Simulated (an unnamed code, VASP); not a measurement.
Al3GaN4 in VASP and in the unnamed code

INCAR

```
PREC = Accurate
ENCUT = 520
EDIFF = 1E-6
ISMEAR = 0
SIGMA = 0.1
LREAL = False
LASPH = True
NELM = 150
ALGO = Normal
ISIF = 2
LWAVE = False
LCHARG = True
ISPIN = 2
MAGMOM = 0 0 0 0 1 1 1 1
LORBIT = 11
GGA = PE
LELF = True
LVHAR = True
NBANDS = 35
```

The input KPOINTS:

```
Automatic mesh
0
Gamma
  6 6 2
```

File POSCAR:

```
Al3GaN4
1.0
    3.3522266300      0.0000000000      0.0000000000
    0.0000000000      3.3522266300      0.0000000000
    0.0000000000      0.0000000000      9.4815287300
Al Ga N
3 1 4
Direct
    0.0000000000      0.0000000000      0.2500000000
    0.5000000000      0.5000000000      0.5000000000
    0.0000000000      0.0000000000      0.7500000000
    0.5000000000      0.5000000000      0.0000000000
    0.0000000000      0.0000000000      0.0000000000
    0.5000000000      0.5000000000      0.2500000000
    0.0000000000      0.0000000000      0.5000000000
    0.5000000000      0.5000000000      0.7500000000
```

Input for the unnamed code:

```yaml
crystal:
  lattice:
    - [3.35222663, 0.0, 0.0]
    - [0.0, 3.35222663, 0.0]
    - [0.0, 0.0, 9.48152873]
  atoms:
    - { symbol: Al, position: [0.0, 0.0, 0.25] }
    - { symbol: Al, position: [0.5, 0.5, 0.5] }
    - { symbol: Al, position: [0.0, 0.0, 0.75] }
    - { symbol: Ga, position: [0.5, 0.5, 0.0] }
    - { symbol: "N", position: [0.0, 0.0, 0.0], spin: 1.0 }
    - { symbol: "N", position: [0.5, 0.5, 0.25], spin: 1.0 }
    - { symbol: "N", position: [0.0, 0.0, 0.5], spin: 1.0 }
    - { symbol: "N", position: [0.5, 0.5, 0.75], spin: 1.0 }
basis:
  ecutwfc: 420
kpoints:
  mp_grid: { grid: [6, 6, 2] }
hamiltonian:
  xc: pbe
scf:
  occupations: { method: gaussian, width: 0.1 }
  lower_state_search: "off"
output:
  forces: true
  stress: true
  eigenvalues: true
  populations: true
magnetization:
  spin_polarized: true
```

Alike in both runs: task single point; functional PBE; k mesh 6 × 6 × 2; occupations gaussian, width 0.1 eV; collinear spin.

```csv
,VASP,unnamed code
version,VASP 6.6.1,unnamed code
potentials or method,"VASP PAW PBE potentials, release 64 (Al, Ga_d, N), cutoff 520 eV","scalar-relativistic, plane waves, PAW"
valence electrons in the cell,42,42
```

```tsv
	VASP	unnamed code	unnamed code less VASP
gap on the k mesh at the Fermi level (eV)	none	none	-
rms of the force components (eV/Å)	0.123	0.121	-0.0024
net moment per atom (μB)	0.00	0.00	0.000
```

Atom by atom the forces differ by 0.002 eV/Å (rms over components). A gap of «none» marks a metal or a gap that the smearing closes. The unnamed code's warnings: seeded moment not kept.

Time and hardware:

- unnamed code: 16 s of wall time on 1 thread of an Intel Xeon at 2.7 GHz, started by `dft run input.yaml --threads 1 --pin off --max-ram 2560MiB --backend cpu --events-out ev --progress --plain --runs-dir out`.

Each time is that of a single run on a host shared with other jobs, which can slow it. A time includes anything else that the run computed. The unnamed code was a development build. These times show the scale of the cost.
